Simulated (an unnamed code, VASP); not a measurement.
## PtS2: VASP beside the unnamed code

Contents of INCAR:

```
SYSTEM = PtS2
PREC = Accurate ; ENCUT = 400
EDIFF = 1E-6 ; ISMEAR = 0
SIGMA = 0.01 ; LREAL = .FALSE.
LASPH = .TRUE. ; NELM = 120
ALGO = Normal ; ISIF = 2
LWAVE = .FALSE. ; LCHARG = .FALSE.
LDIPOL = .TRUE. ; IDIPOL = 3
DIPOL = 0.5 0.5 0.303 ; GGA = PE
NBANDS = 18 ; GGA_COMPAT = .FALSE.
NELMDL = -8
```

KPOINTS

```
regular mesh
0
G
  6 6 1
  0 0 0
```

POSCAR

```
PtS2
1.0
    3.5380032266      0.0000000000      0.0000000000
   -1.7690016133      3.0640006729      0.0000000000
    0.0000000000      0.0000000000     29.6849614792
Pt S
1 2
Direct
    0.0000000000      0.0000000000      0.3031838194
    0.3333333333      0.6666666667      0.3449445073
    0.6666666667      0.3333333333      0.2614231315
```

Input for the unnamed code:

```yaml
crystal:
  lattice:
    - [3.5380032266, 0.0, 0.0]
    - [-1.7690016133, 3.0640006729, 0.0]
    - [0.0, 0.0, 29.6849614792]
  atoms:
    - { symbol: Pt, position: [0.0, 0.0, 0.3031838194] }
    - { symbol: S, position: [0.3333333333, 0.6666666667, 0.3449445073] }
    - { symbol: S, position: [0.6666666667, 0.3333333333, 0.2614231315] }
  periodic: [true, true, false]
kpoints:
  mp_grid: { grid: [6, 6, 1] }
hamiltonian:
  xc: pbe
scf:
  occupations: { method: fixed }
output:
  optics:
    e_range: [0, 14]
    de: 0.05
    sigma: 0.1
    bands: { spectra_wanted_up_to: 14 }
```

Alike in both runs: task single point; functional PBE; k mesh 6 × 6 × 1; no spin polarisation.

|  | VASP | unnamed code |
| --- | --- | --- |
| version | VASP 6.6.1 | unnamed code |
| potentials or method | VASP PAW PBE potentials, release 64 (Pt, S) | plane waves, PAW |
| plane-wave cutoff (eV) | 400 | 420 |
| occupations | gaussian, width 0.01 eV | fixed |
| valence electrons in the cell | 22 | 30 |

```csv
,VASP,unnamed code,unnamed code less VASP
gap on the k mesh at the Fermi level (eV),2.09,2.09,0.000
```

VASP's potentials hold 22 valence electrons a cell and the unnamed code's 30, so a difference there can come from the potentials and not from the codes.

Spin-orbit coupling is off throughout.

Time and hardware:

- unnamed code: 14 s of wall time on 2 threads of an AMD EPYC 7R13 (Zen 3), started by `dft run input.yaml --threads 2 --pin off --max-ram 20275MiB --backend cpu --events-out ev --progress --plain --runs-dir out`.

Each time is that of a single run on a host shared with other jobs, which can slow it. A run may also have computed things that aren't shown. The unnamed code was a development build. These times show the scale of the cost.
